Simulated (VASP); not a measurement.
Runs of VASP 6.6.1 on TiTe2. Symmetry: P-3m1, No. 164, trigonal system. The conventional cell has a = 3.791 Å, b = 3.791 Å, c = 6.554 Å, α = 90.00°, β = 90.00°, γ = 120.00°. Within 3.6 Å of Ti (site symmetry -3m) lie 6 Te at 2.77 Å. Within 3.6 Å of Te (site symmetry 3m) lie 3 Ti at 2.77 Å. 

```tsv
level	k mesh	smearing	gap on the mesh (eV)	pressure (GPa)	largest force (eV/Å)
PBE	6 × 6 × 4	fermi-dirac 0.02 eV	none	(a)	0.13
PBE+D3(BJ)	6 × 6 × 4	fermi-dirac 0.02 eV	none	-2.1	0.13
PBE	6 × 6 × 4	methfessel-paxton 0.2 eV	none	0.8	0.12
PBE	3 × 3 × 3	fermi-dirac 0.02 eV	none	1.0	0.09
```

Alike in all rows: task single point; potentials or basis VASP PAW PBE potentials, release 64 (Ti_sv, Te); no spin polarisation; cell as given; cutoff (eV) 500.

Task: Fill in the values left out.

Result: (a) 0.7.

Caveats: some runs use coarse meshes; spin-orbit coupling is left out, which moves the levels of the heavy elements; this functional lacks dispersion, which binds layers or chains, so the pressure and a relaxed spacing across them are unreliable (at least some runs).

A k mesh can miss the band edges, and the runs leave out spin-orbit coupling on Te.

A gap of «none» marks levels without a gap at the run's occupations.

Wall times with 3 atoms in the input: PBE+D3(BJ) single point, 31 s; PBE single point (3 runs), 12 to 87 s each. They ran on one MPI rank of Intel Xeon (Emerald Rapids) or Intel Xeon 8481C. Launch command: `mpirun -np 1 vasp_std > vasp.out`. Each time covers all that its run computed. The hosts were shared, so the times are rough.
